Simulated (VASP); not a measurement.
Input of a VASP 6.6.1 run:

The input INCAR:

```
SYSTEM = WSeS
ALGO = Normal
DIPOL = 0.5 0.5 0.623
EDIFF = 1E-6
ENCUT = 400
GGA_COMPAT = .False.
IDIPOL = 3
ISIF = 2
ISMEAR = 0
LASPH = .True.
LCHARG = .True.
LDIPOL = .True.
LELF = .True.
LREAL = .False.
LVACPOTAV = .True.
LVHAR = .True.
LWAVE = .False.
NBANDS = 20
NELM = 120
NELMDL = -8
PREC = Accurate
SIGMA = 0.04
```

KPOINTS

```
k-points
0
Gamma
  12 12 1
  0 0 0
```

File POSCAR:

```
WSeS
1.0
    3.1528442654      0.0000000000      0.0000000000
   -1.5764221327      2.7304432280      0.0000000000
    0.0000000000      0.0000000000     24.3200000000
S W Se
1 1 1
Direct
    0.3333333333      0.6666666667      0.5577387248
    0.6666666667      0.3333333333      0.6211372690
    0.3333333333      0.6666666667      0.6914895832
```

Potentials or basis: VASP PAW LDA potentials, release 64 (S, W_sv, Se).

The run is started by

```bash
$ cat potpaw_LDA.64/S/POTCAR potpaw_LDA.64/W_sv/POTCAR potpaw_LDA.64/Se/POTCAR > POTCAR
$ mpirun -np 1 vasp_std > vasp.out
```

(1) What does it give for the band gap on the k mesh?

(2) Predict the largest force.

## Answers

(1) 1.77 eV, indirect (least direct gap 2.05 eV).

(2) 0.109 eV/Å.

Caveat: spin-orbit coupling is left out, which moves the levels of the heavy elements.

Time and hardware: the LDA single point behind this (3 atoms in its input) took 87 s of wall time on one MPI rank of Intel Xeon 6975P-C. The host was shared with other jobs, which can slow a run.
